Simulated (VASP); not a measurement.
**ZrS2: single point with r2SCAN**

The system is ZrS2.

```xyz
3
Lattice="3.6979 0.0000 0.0000 -1.8489 3.2024 0.0000 0.0000 0.0000 6.2559" Properties=species:S:1:pos:R:3 pbc="T T T"
Zr    0.0000    0.0000    0.0000
S     1.8489    1.0675    4.8213
S     0.0000    2.1350    1.4346
```

| Quantity | Value |
| --- | --- |
| Program | VASP 6.6.1 |
| Task | single point |
| Functional | r2SCAN |
| Potentials or basis | VASP PAW PBE potentials, release 64 (Zr_sv, S) |
| Cutoff | 550 eV |
| k mesh | 18 × 18 × 9 |
| Occupations | gaussian, width 0.02 eV |
| Spin | no spin polarisation |

```
Pressure               : -0.4 GPa
Largest force          : 0.006 eV/Å
Band gap on the k mesh : 1.47 eV (least direct gap 2.03 eV)
```

Forces in eV/Å, atoms in the order of the input:
```
Zr   0.000  0.000  0.000
S    0.000  0.000 -0.006
S    0.000  0.000  0.006
```

Levels at points of the mesh, in eV from the valence-band top:
```
           k point  band 9  band 10  band 11  band 12  band 13  band 14  band 15  band 16
(0.00, 0.00, 0.00)   -2.78    -0.12    -0.03    -0.03     2.00     2.00     2.91     5.50
(0.50, 0.00, 0.00)   -2.46    -2.25    -1.48    -1.09     1.61     3.70     3.98     6.07
```

Run time: 32 min on 1 thread of Intel Xeon 8259CL (shared host), peak memory 0.51 GiB.

Caveat: the PAW data sets were made with another functional, which shifts forces and pressure a little. A k mesh can miss the band edges.
